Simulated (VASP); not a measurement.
A run of VASP 6.6.1 is set up as follows.

INCAR

```
SYSTEM = Te
PREC = Accurate ; ENCUT = 500
EDIFF = 1E-6 ; ISMEAR = -1
SIGMA = 0.05 ; LREAL = .FALSE.
LASPH = .TRUE. ; NELM = 120
ALGO = Normal ; ISIF = 2
LWAVE = .FALSE. ; LCHARG = .TRUE.
GGA = PE ; LELF = .TRUE.
LVHAR = .TRUE. ; NBANDS = 16
GGA_COMPAT = .FALSE.
```

Contents of KPOINTS:

```
regular mesh
0
G
  6 6 4
  0 0 0
```

POSCAR

```
Te
1.0
    3.8202894285     -2.1482026000      0.0000000000
    3.8202894285      2.1482026000      0.0000000000
   -0.0942908673      0.0000000000      5.9760906531
Te
3
Direct
    0.7344610277      0.6103458431      0.6641533729
    0.2957410552      0.3274484045      0.3313514455
    0.0175070072      0.0475030024     -0.0035631284
```

Potentials or basis: VASP PAW PBE potentials, release 64 (Te).

Run with:

```sh
$ cat potpaw_PBE.64/Te/POTCAR > POTCAR
$ mpirun -np 1 vasp_std > vasp.out
```

(1) Predict the band gap on the k mesh.

(2) Estimate the pressure.

Results:

(1) 0.05 eV.

(2) 1.9 GPa.

Caveat: spin-orbit coupling is left out, which moves the levels of the heavy elements.

Cost: the PBE single point behind this (3 atoms in its input) took 61 s (wall time) on one MPI rank of Intel Xeon Platinum 8375C (Ice Lake). The host was shared, so the time is rough.
